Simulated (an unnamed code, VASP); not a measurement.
**Cu: VASP beside the unnamed code**

```
Cu
1.0
    -1.40955    1.40955    1.40815
     1.40955   -1.40955    1.40815
     1.40955    1.40955   -1.40815
Cu
1
Direct
  0.00000 0.00000 0.00000
```

Alike in both runs: task single point; functional LDA; k mesh 22 × 22 × 22; occupations gaussian, width 0.15 eV; no spin polarisation.

|  | VASP | unnamed code |
| --- | --- | --- |
| version | VASP 6.6.1 | unnamed code |
| potentials or method | VASP PAW LDA potentials, release 64 (Cu), cutoff 520 eV | scalar-relativistic, plane waves, PAW |
| valence electrons in the cell | 11 | 19 |

The unnamed code gave:

```
gap on the k mesh at the Fermi level (eV) : none
pressure (GPa)                            : -4.3
```

Question: What did VASP give for the same quantities?

Answer: gap on the k mesh at the Fermi level (eV): none; pressure (GPa): -3.4.

LDA's correlation is that of Perdew and Zunger in VASP and of Perdew and Wang (1992) in the unnamed code. A gap of «none» marks a metal or a gap that the smearing closes. VASP's potentials hold 11 valence electrons a cell and the unnamed code's 19, so a difference there can come from the potentials and not from the codes.

Time and hardware:

- unnamed code: 3.3 s of wall time on 1 thread of an AMD EPYC 9R45 (Zen 5), started by `dft run input.yaml --threads 1 --pin off --max-ram 2048MiB --backend cpu --events-out ev --progress --plain --runs-dir out`.

Each time is that of a single run on a host shared with other jobs, which can slow it. A time includes anything else that the run computed. The unnamed code was a development build.
